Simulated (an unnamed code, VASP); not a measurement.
## GaN: VASP beside the unnamed code

File INCAR:

```
SYSTEM = GaN
ALGO     = Normal         ! electronic algorithm
DIPOL    = 0.5 0.5 0.641
EDIFF    = 1E-6           ! SCF threshold, eV
ENCUT    = 520            ! plane-wave cutoff, eV
GGA      = PS             ! functional
GGA_COMPAT= .FALSE.      
IDIPOL   = 3            
ISIF     = 2              ! what is computed and relaxed
ISMEAR   = 0              ! smearing method
IVDW     = 13             ! dispersion correction
LASPH    = .TRUE.         ! aspherical terms in the spheres
LCHARG   = .TRUE.         ! write CHGCAR
LDIPOL   = .TRUE.       
LELF     = .TRUE.         ! ELF
LREAL    = .FALSE.        ! projectors in reciprocal space
LVACPOTAV= .TRUE.       
LVHAR    = .TRUE.       
LWAVE    = .FALSE.        ! write WAVECAR
NBANDS   = 16             ! bands
NELM     = 120            ! most SCF steps
NELMDL   = -8           
PREC     = Accurate       ! precision mode
SIGMA    = 0.04           ! smearing width, eV
```

KPOINTS

```
k-points
0
G
  12 12 1
  0 0 0
```

POSCAR

```
GaN
1.0
    3.1513991126      0.0000000000      0.0000000000
   -1.5756995563      2.7291916889      0.0000000000
    0.0000000000      0.0000000000     21.3200000000
Ga N
1 1
Direct
    0.3333333333      0.6666666667      0.6398035914
    0.0000000000      0.0000000000      0.6414573565
```

Input for the unnamed code:

```yaml
crystal:
  lattice:
    - [3.1513991126, 0.0, 0.0]
    - [-1.5756995563, 2.7291916889, 0.0]
    - [0.0, 0.0, 21.32]
  atoms:
    - { symbol: Ga, position: [0.3333333333, 0.6666666667, 0.6398035914] }
    - { symbol: "N", position: [0.0, 0.0, 0.6414573565] }
basis:
  ecutwfc: 420
kpoints:
  mp_grid: { grid: [12, 12, 1] }
hamiltonian:
  xc: pbesol
  dispersion: d4
  pseudopotentials: { kind: paw, paw: { folder: soft_1 } }
scf:
  occupations: { method: gaussian, width: 0.04 }
  n_extra_bands: 6
  max_iter: 160
output:
  forces: true
  eigenvalues: true
  write_density: true
  write_potential: true
  elf: true
  volumetric_format: npy
efield:
  axis: 3
  dipole_correction: true
```

Alike in both runs: task single point; functional PBEsol; dispersion D4; k mesh 12 × 12 × 1; occupations gaussian, width 0.04 eV; no spin polarisation.

|  | VASP | unnamed code |
| --- | --- | --- |
| version | VASP 6.6.1 | unnamed code |
| potentials or method | VASP PAW PBE potentials, release 64 (Ga_d, N), cutoff 520 eV | scalar-relativistic, plane waves, PAW |
| valence electrons in the cell | 18 | 18 |

VASP gave:

| Quantity | Value |
| --- | --- |
| gap on the k mesh at the Fermi level (eV) | 2.50 |
| least direct gap on the mesh (eV) | 2.67 |
| rms of the force components (eV/Å) | 0.074 |

Problem. What did the unnamed code give for the same quantities?

Solution. gap on the k mesh at the Fermi level (eV): 2.50; least direct gap on the mesh (eV): 2.66; rms of the force components (eV/Å): 0.072.

VASP's potentials were made for PBE, not for PBEsol, and the unnamed code warns of the same on its side. Atom by atom the forces differ by 0.003 eV/Å (rms over components). The unnamed code's warnings: xc potential rough in thin density.

Time and hardware:

- unnamed code: 4.6 s of wall time on 2 threads of an AMD EPYC 7R43 (Zen 3), started by `dft run input.yaml --threads 2 --pin off --max-ram 5120MiB --backend cpu --events-out ev --progress --plain --runs-dir out`.

Each run was timed once on a shared host, so it is rough. A time includes anything else that the run computed. The unnamed code was a development build.
